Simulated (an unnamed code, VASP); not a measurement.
## BaTiO3: VASP beside the unnamed code

```
CELL_PARAMETERS angstrom
4.15373 0.00000 0.00000
0.00000 4.15373 0.00000
0.00000 0.00000 3.67458
ATOMIC_POSITIONS crystal
Ba 0.00000 0.00000 0.00000
Ti 0.50000 0.50000 0.50000
O 0.50000 0.50000 0.00000
O 0.50000 0.00000 0.50000
O 0.00000 0.50000 0.50000
```

Change from the starting cell: strain +0.040 along x and y, -0.080 along z, atoms carried along.

Alike in both runs: task single point; functional r2SCAN; k mesh 8 × 8 × 8; occupations gaussian, width 0.05 eV; no spin polarisation.

```csv
,VASP,unnamed code
version,VASP 6.6.1,unnamed code
potentials or method,"VASP PAW PBE potentials, release 64 (Ba_sv, Ti_sv, O)","scalar-relativistic, plane waves, PAW"
plane-wave cutoff (eV),520,500
valence electrons in the cell,40,40
```

The unnamed code gave:

| Quantity | Value |
| --- | --- |
| gap on the k mesh at the Fermi level (eV) | 1.92 |
| least direct gap on the mesh (eV) | 2.05 |
| pressure (GPa) | 4.8 |
| traceless stress, the component that is largest in VASP (GPa) | 20.84 |

What did VASP give for the same quantities?

gap on the k mesh at the Fermi level (eV): 1.89; least direct gap on the mesh (eV): 2.05; pressure (GPa): 6.8; traceless stress, the component that is largest in VASP (GPa): 21.39.

VASP's potentials were made for PBE, not for r2SCAN. With one functional, cell and mesh, what is left measures potentials, basis and numerics.

Spin-orbit coupling is off throughout.

Run times:

|  | VASP | unnamed code |
| --- | --- | --- |
| wall time | not given | 9.7 s |
| run on | 1 core | 2 threads |
| processor | Intel Xeon 8259CL | Arm Neoverse V2 |
| launch command | `mpirun -np 1 vasp_std > vasp.out` | `dft run input.yaml --threads 2 --pin off --max-ram 5120MiB --backend cpu --events-out ev --progress --plain --runs-dir out` |

Each time is that of a single run on a host shared with other jobs, which can slow it. A time includes anything else that the run computed. The unnamed code was a development build.
